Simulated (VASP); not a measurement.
Write the native input for VASP 6.6.1 that does the following.

* Task: relaxation of cell and atoms
* Functional: LDA
* Potentials or basis: VASP PAW LDA potentials, release 64 (Si)
* Cutoff: 500 eV
* k mesh: 21 × 21 × 10
* Occupations: gaussian, width 0.1 eV
* Spin: no spin polarisation
* Target pressure: 150 GPa
* Dipole correction: no
* Further INCAR settings: ALGO = Normal; EDIFF = 1e-07; IBRION = 2; EDIFFG = -0.004; NSW = 70; ISIF = 3

The structure of Si lies in POSCAR:

```
Si
1.0
    2.2462194442      0.0000000000      0.0000000000
   -1.1231097221      1.9452831011      0.0000000000
    0.0000000000      0.0000000000      3.8251304355
Si
2
Direct
    0.3333333333      0.6666666667      0.2500000000
    0.6666666667      0.3333333333      0.7500000000
```

This isn't the form of Si at room conditions, which is diamond.

These files were run (other wordings do the same):

INCAR

```
ALGO     = Normal         # electronic algorithm
EDIFF    = 1E-7           # SCF threshold, eV
EDIFFG   = -0.004         # ionic threshold
ENCUT    = 500            # plane-wave cutoff, eV
GGA_COMPAT= F            
IBRION   = 2              # ionic algorithm
ISIF     = 3              # what is computed and relaxed
ISMEAR   = 0              # smearing method
LASPH    = T              # aspherical terms in the spheres
LCHARG   = F              # write CHGCAR
LREAL    = F              # projectors in reciprocal space
LWAVE    = F              # write WAVECAR
NELM     = 120            # most SCF steps
NELMIN   = 4            
NSW      = 70             # ionic steps
PREC     = Accurate       # precision mode
PSTRESS  = 1500.0       
SIGMA    = 0.1            # smearing width, eV
```

KPOINTS

```
k-points
0
Gamma
  21 21 10
```

Potentials or basis: VASP PAW LDA potentials, release 64 (Si).

Command:

```bash
$ cat potpaw_LDA.64/Si/POTCAR > POTCAR
$ mpirun -np 1 vasp_std > vasp.out
```

Results of the run:

| Quantity | Value |
| --- | --- |
| Relaxed volume | 8.36 Å³/atom |
| Relaxed cell | a = 2.247 Å, b = 2.247 Å, c = 3.826 Å, α = 90.00°, β = 90.00°, γ = 120.00° |
| Space group after relaxing (to 0.1 Å) | P6_3/mmc (No. 194) |
| Energy change on relaxing (the run minimises the enthalpy) | -3.8 meV/atom |
| Ionic steps | 3 |
| Pressure after relaxing | 150.0 GPa |
| Band gap on the k mesh | zero (bands 4 and 5 overlap by 16.21 eV) |

Caveat: the cell is relaxed towards a set pressure, so the run minimises the enthalpy, not the energy.

Wall time 28 s on 1 thread of Intel Xeon 8481C, with other jobs on the host, peak memory 0.14 GiB.
